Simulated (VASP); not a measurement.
# Os2C3 (P-3m1) in VASP: single point with PBE+D3(BJ)

Aim: the single point of Os2C3 with PBE+D3(BJ).

Program: VASP 6.6.1. These are calculated values, not measurements. Logs are shortened: lines on timing, memory, paths and dates and some standing lists are left out, and cuts for length are marked.

## 1. The cell of the first run

The structure is trigonal, space group P-3m1 (No. 164). Conventional cell: a = 3.312 Å, b = 3.312 Å, c = 5.513 Å, α = 90.00°, β = 90.00°, γ = 120.00°. Os (site symmetry 3m) has 7 C at 2.00 to 2.39 Å within 2.6 Å. Within 3.4 Å of C (site symmetry -3m) lie 6 Os at 2.39 Å and 12 C at 2.78 to 3.31 Å. C (site symmetry 3m) has 4 Os at 2.00 to 2.06 Å and 3 C at 2.42 Å within 2.6 Å.

## 2. Single point, PBE+D3(BJ)

File INCAR:

```
SYSTEM = Os2C3
ALGO     = Normal         ! electronic algorithm
EDIFF    = 1E-6           ! SCF threshold, eV
ENCUT    = 700            ! plane-wave cutoff, eV
GGA      = PE             ! functional
GGA_COMPAT= .False.      
ISIF     = 2              ! what is computed and relaxed
ISMEAR   = 0              ! smearing method
IVDW     = 12             ! dispersion correction
LASPH    = .True.         ! aspherical terms in the spheres
LCHARG   = .True.         ! write CHGCAR
LELF     = .True.         ! ELF
LREAL    = .False.        ! projectors in reciprocal space
LVHAR    = .True.       
LWAVE    = .False.        ! write WAVECAR
NBANDS   = 30             ! bands
NELM     = 120            ! most SCF steps
PREC     = Accurate       ! precision mode
SIGMA    = 0.1            ! smearing width, eV
```

File KPOINTS:

```
k-points
0
Gamma
  12 12 8
  0 0 0
```

File POSCAR:

```
Os2C3
1.0
    3.3121827005      0.0000000000      0.0000000000
   -1.6560913503      2.8684343606      0.0000000000
    0.0000000000      0.0000000000      5.5133696505
Os C
2 3
Direct
    0.3333333333      0.6666666667      0.2602519852
    0.6666666667      0.3333333333      0.7397480148
    0.0000000000      0.0000000000      0.0000000000
    0.3333333333      0.6666666667      0.6345032667
    0.6666666667      0.3333333333      0.3654967333
```

Potentials or basis: VASP PAW PBE potentials, release 64 (Os_sv_GW, C).

Launch:

```sh
$ cat potpaw_PBE.64/Os_sv_GW/POTCAR potpaw_PBE.64/C/POTCAR > POTCAR
$ mpirun -np 1 vasp_std > vasp.out
```

OUTCAR:

```text
SYSTEM = Os2C3
   EDIFF = 1E-6
   ENCUT = 700
   GGA = PE
   ISIF = 2
   ISMEAR = 0
   IVDW = 12
   LASPH = .True.
   LREAL = .False.
   NELM = 120
   PREC = Accurate
 IVDW          = 12

 ion  position               nearest neighbor table
   1  0.333  0.667  0.260-   5 2.00   5 2.00   5 2.00   4 2.06   3 2.39   3 2.39   3 2.39   2 3.26
                             2 3.26   2 3.26
   2  0.667  0.333  0.740-   4 2.00   4 2.00   4 2.00   5 2.06   3 2.39   3 2.39   3 2.39   1 3.26
                             1 3.26   1 3.26
   3  0.000  0.000  0.000-   1 2.39   2 2.39   2 2.39   1 2.39   2 2.39   1 2.39
   4  0.333  0.667  0.635-   2 2.00   2 2.00   2 2.00   1 2.06
   5  0.667  0.333  0.365-   1 2.00   1 2.00   1 2.00   2 2.06

  LATTYP: Found a hexagonal cell.
 ALAT       =     3.3121827005
 C/A-ratio  =     1.6645729264

  Lattice vectors:

 A1 = (   3.3121827005,   0.0000000000,   0.0000000000)
 A2 = (  -1.6560913503,   2.8684343606,   0.0000000000)
 A3 = (   0.0000000000,   0.0000000000,   5.5133696505)

Analysis of symmetry for initial positions (statically):
=====================================================================
 Subroutine PRICEL returns:
 Original cell was already a primitive cell.

 Routine SETGRP: Setting up the symmetry group for a
 hexagonal supercell.

 Subroutine GETGRP returns: Found 12 space group operations
 (whereof 12 operations were pure point group operations)
 out of a pool of 24 trial point group operations.

The static configuration has the point symmetry D_3d.

Analysis of symmetry for dynamics (positions and initial velocities):
=====================================================================
 Subroutine PRICEL returns:
 Original cell was already a primitive cell.

 Routine SETGRP: Setting up the symmetry group for a
 hexagonal supercell.

 Subroutine GETGRP returns: Found 12 space group operations
 (whereof 12 operations were pure point group operations)
 out of a pool of 24 trial point group operations.

The dynamic configuration has the point symmetry D_3d.

 Subroutine INISYM returns: Found 12 space group operations
 (whereof 12 operations are pure point group operations),
 and found     1 'primitive' translations

----------------------------------------------------------------------------------------

                                     Primitive cell

  volume of cell :      52.3813

  direct lattice vectors                    reciprocal lattice vectors
     3.312182701  0.000000000  0.000000000     0.301915713  0.174311118  0.000000000
    -1.656091350  2.868434361  0.000000000     0.000000000  0.348622236  0.000000000
     0.000000000  0.000000000  5.513369650     0.000000000  0.000000000  0.181377282

  length of vectors
     3.312182701  3.312182701  5.513369650     0.348622236  0.348622236  0.181377282

  position of ions in fractional coordinates (direct lattice)
     0.333333333  0.666666667  0.260251985
     0.666666667  0.333333333  0.739748015
     0.000000000  0.000000000  0.000000000
     0.333333333  0.666666667  0.634503267
     0.666666667  0.333333333  0.365496733

  ion indices of the primitive-cell ions
   primitive index   ion index
                 1           1
                 2           2
                 3           3
                 4           4
                 5           5

----------------------------------------------------------------------------------------

 KPOINTS: k-points

Automatic generation of k-mesh.
 Grid dimensions read from file:
 generate k-points for:   12   12    8

 Generating k-lattice:

  Cartesian coordinates                     Fractional coordinates (reciprocal lattice)
     0.025159643  0.014525926  0.000000000     0.083333333  0.000000000  0.000000000
     0.000000000  0.029051853  0.000000000     0.000000000  0.083333333  0.000000000
     0.000000000  0.000000000  0.022672160     0.000000000  0.000000000  0.125000000

  Length of vectors
     0.029051853  0.029051853  0.022672160

  Shift w.r.t. Gamma in fractional coordinates (k-lattice)
     0.000000000  0.000000000  0.000000000

 Subroutine IBZKPT returns following result:
 ===========================================

 Found    131 irreducible k-points:

 Following reciprocal coordinates:
            Coordinates               Weight
  0.000000  0.000000  0.000000      1.000000
  0.083333 -0.000000  0.000000      6.000000
  0.166667 -0.000000  0.000000      6.000000
  0.250000 -0.000000  0.000000      6.000000
  0.333333 -0.000000  0.000000      6.000000
  0.416667 -0.000000  0.000000      6.000000
[... 16 lines left out ...]
  0.166667 -0.000000  0.125000      6.000000
  0.000000  0.166667  0.125000      6.000000
 [... further k-points ...]
   k-points           NKPTS =    131   k-points in BZ     NKDIM =    131   number of bands    NBANDS=     30
   number of dos      NEDOS =    301   number of ions     NIONS =      5
   total plane-waves  NPLWV =  43200
   dimension x,y,z NGX =    30 NGY =   30 NGZ =   48
   dimension x,y,z NGXF=    60 NGYF=   60 NGZF=   96
   ions per type =               2   3
   NGX,Y,Z   is equivalent  to a cutoff of  15.06, 15.06, 14.47 a.u.
   NGXF,Y,Z  is equivalent  to a cutoff of  30.12, 30.12, 28.95 a.u.
 SYSTEM =  Os2C3
   PREC   = accura    normal or accurate (medium, high low for compatibility)
   ISTART =      0    job   : 0-new  1-cont  2-samecut
   ICHARG =      2    charge: 1-file 2-atom 10-const
   ISPIN  =      1    spin polarized calculation?
   LNONCOLLINEAR =      F non collinear calculations
   LSORBIT =      F    spin-orbit coupling
   LASPH  =      T    aspherical Exc in radial PAW
   ENCUT  =  700.0 eV  51.45 Ry    7.17 a.u.   7.15  7.15 11.89*2*pi/ulx,y,z
   NELM   =    120;   NELMIN=  2; NELMDL= -5     # of ELM steps
   EDIFF  = 0.1E-05   stopping-criterion for ELM
   LREAL  =      F    real-space projection
   EDIFFG = 0.1E-04   stopping-criterion for IOM
   NSW    =      0    number of steps for IOM
   IBRION =     -1    ionic relax: 0-MD 1-quasi-New 2-CG
   NFREE  =      0    steps in history (QN), initial steepest desc. (CG)
   ISIF   =      2    stress and relaxation
   ISYM   =      2    0-nonsym 1-usesym 2-fastsym
   POTIM  = 0.5000    time-step for ionic-motion
   TEBEG  =    0.0;   TEEND  =   0.0 temperature during run
   PSTRESS=    0.0 pullay stress
   NELECT =      44.0000    total number of electrons
   NUPDOWN=      -1.0000    fix difference up-down
   EMIN   =  10.00;   EMAX   =-10.00  energy-range for DOS
   EFERMI =   0.00;   METHOD = LEGACY
   ISMEAR =     0;   SIGMA  =   0.10  broadening in eV -4-tet -1-fermi 0-gaus
   EFERMI_NEDOS =   21; number of points for ismear=-14 and -15
   IALGO  =     38    algorithm
   IMIX   =      4    mixing-type and parameters
     AMIX     =   0.40;   BMIX     =  1.00
     AMIX_MAG =   1.60;   BMIX_MAG =  1.00
  volume/ion in A,a.u.               =      10.48        70.70
  Fermi-wavevector in a.u.,A,eV,Ry     =   1.544663  2.918989 32.463262  2.385982
  Thomas-Fermi vector in A             =   2.650152
   LORBIT       =      0    0 simple, 1 ext, 2 COOP (PROOUT), +10 PAW based schemes
   GGA     = PE    functional components
   LHFCALC =     F    Hartree Fock is set to
   AEXX    =    0.0000 exact exchange contribution
   IVDW    =    12    specifies the selected vdW correction
   LEPSILON=     F    determine dielectric tensor
   LRPA    =     F    only Hartree local field effects (RPA)
 non-spin polarized calculation
 Gauss-broadening in eV      SIGMA  =   0.10
  energy-cutoff  :      700.00
  volume of cell :       52.38
 maximum number of plane-waves:      2235
 NGX is ok and might be reduce to    30

 number of electron      44.0000000 magnetization

 Free energy of the ion-electron system (eV)
  ---------------------------------------------------
  ext. energy  EPLUGINS =         0.00000000
  ---------------------------------------------------
  free energy    TOTEN  =       -45.30961103 eV

  energy without entropy =      -45.29730300  energy(sigma->0) =      -45.30345701

 E-fermi :  10.1352     XC(G=0): -13.1464

 val. band max:       10.1285484901   @ k =   0.3333   0.2500   0.3750
 cond. band min:      10.1387386146   @ k =   0.5000  -0.0000   0.0000
 fundamental gap:      0.0101901245
 Fermi energy:        10.1351839387

 k-point     1 :       0.0000    0.0000    0.0000
  band No.  band energies     occupation
      1     -76.5740      2.00000
      2     -76.5687      2.00000
      3     -36.0983      2.00000
      4     -35.9544      2.00000
      5     -35.9392      2.00000
      6     -35.9392      2.00000
[... 22 lines left out ...]
     29      17.5996      0.00000
     30      17.5996      0.00000

 k-point     2 :       0.0833   -0.0000    0.0000
  band No.  band energies     occupation
      1     -76.5736      2.00000
      2     -76.5685      2.00000
      3     -36.0954      2.00000
      4     -35.9572      2.00000
      5     -35.9456      2.00000
      6     -35.9417      2.00000
[... 22 lines left out ...]
     29      17.4702      0.00000
     30      17.5266      0.00000

 k-point     3 :       0.1667   -0.0000    0.0000
  band No.  band energies     occupation
      1     -76.5727      2.00000
      2     -76.5680      2.00000
      3     -36.0873      2.00000
      4     -35.9731      2.00000
      5     -35.9552      2.00000
      6     -35.9486      2.00000
[... 22 lines left out ...]
     29      17.0201      0.00000
     30      17.2324      0.00000

 k-point     4 :       0.2500   -0.0000    0.0000
  band No.  band energies     occupation
      1     -76.5713      2.00000
      2     -76.5674      2.00000
      3     -36.0755      2.00000
      4     -36.0017      2.00000
      5     -35.9758      2.00000
      6     -35.9622      2.00000
[... 616 lines left out ...]
     29      17.3495      0.00000
     30      17.5857      0.00000

 k-point    23 :       0.1667   -0.0000    0.1250
  band No.  band energies     occupation
      1     -76.5725      2.00000
      2     -76.5681      2.00000
      3     -36.0839      2.00000
      4     -35.9741      2.00000
      5     -35.9595      2.00000
      6     -35.9482      2.00000
[... 22 lines left out ...]
     29      16.8825      0.00000
     30      17.3169      0.00000

 k-point    24 :       0.0000    0.1667    0.1250
  band No.  band energies     occupation
      1     -76.5726      2.00000
      2     -76.5681      2.00000
      3     -36.0838      2.00000
      4     -35.9758      2.00000
      5     -35.9575      2.00000
      6     -35.9477      2.00000
[... 22 lines left out ...]
     29      17.0104      0.00000
     30      17.0496      0.00000

 [... further k-points ...]

------------------------ aborting loop because EDIFF is reached ----------------------------------------

 Edisp (eV)   -1.62241

 E8    (eV) :    -0.6833

  FORCE on cell =-STRESS in cart. coord.  units (eV):
  Direction    XX          YY          ZZ          XY          YZ          ZX
  --------------------------------------------------------------------------------------
  -------------------------------------------------------------------------------------
  Total      -1.64389    -1.64389    -1.61185     0.00000     0.00000     0.00000
  in kB     -50.28139   -50.28139   -49.30137     0.00000     0.00000     0.00000
  external pressure =      -49.95 kB  Pullay stress =        0.00 kB

 VOLUME and BASIS-vectors are now :
 -----------------------------------------------------------------------------
  energy-cutoff  :      700.00
  volume of cell :       52.38
      direct lattice vectors                 reciprocal lattice vectors
     3.312182701  0.000000000  0.000000000     0.301915713  0.174311118  0.000000000
    -1.656091350  2.868434361  0.000000000     0.000000000  0.348622236  0.000000000
     0.000000000  0.000000000  5.513369650     0.000000000  0.000000000  0.181377282

 POSITION                                       TOTAL-FORCE (eV/Angst)
 -----------------------------------------------------------------------------------
     -0.00000      1.91229      1.43487         0.000000     -0.000000     -0.030780
      1.65609      0.95614      4.07850        -0.000000      0.000000      0.030780
      0.00000      0.00000      0.00000         0.000000      0.000000      0.000000
     -0.00000      1.91229      3.49825        -0.000000     -0.000000      0.005241
      1.65609      0.95614      2.01512         0.000000      0.000000     -0.005241
 -----------------------------------------------------------------------------------
    total drift:                                0.000000     -0.000000      0.000000

  FREE ENERGIE OF THE ION-ELECTRON SYSTEM (eV)
  ---------------------------------------------------
  free  energy   TOTEN  =       -46.9320200500 eV

  energy  without entropy=      -46.9197120211  energy(sigma->0) =      -46.92586604
```

Wall time 8.7 min (1 thread of AMD EPYC 7R43 (Zen 3), shared host); peak memory 0.36 GiB.

Results:

```yaml
Free_energy: -46.9320 eV
Pressure: -5.0 GPa
Largest_force: 0.031 eV/Å
Band_gap_on_the_k_mesh: zero (bands 22 and 23 overlap by 1.39 eV)
Dispersion_energy_per_atom: -0.324 eV
```

Forces on the atoms (eV/Å):
```
Os   0.000  0.000 -0.031
Os   0.000  0.000  0.031
C    0.000  0.000  0.000
C    0.000  0.000  0.005
C    0.000  0.000 -0.005
```

Caveat: three body term missing; the cell stands under tension; spin-orbit coupling is left out, which moves the levels of the heavy elements.
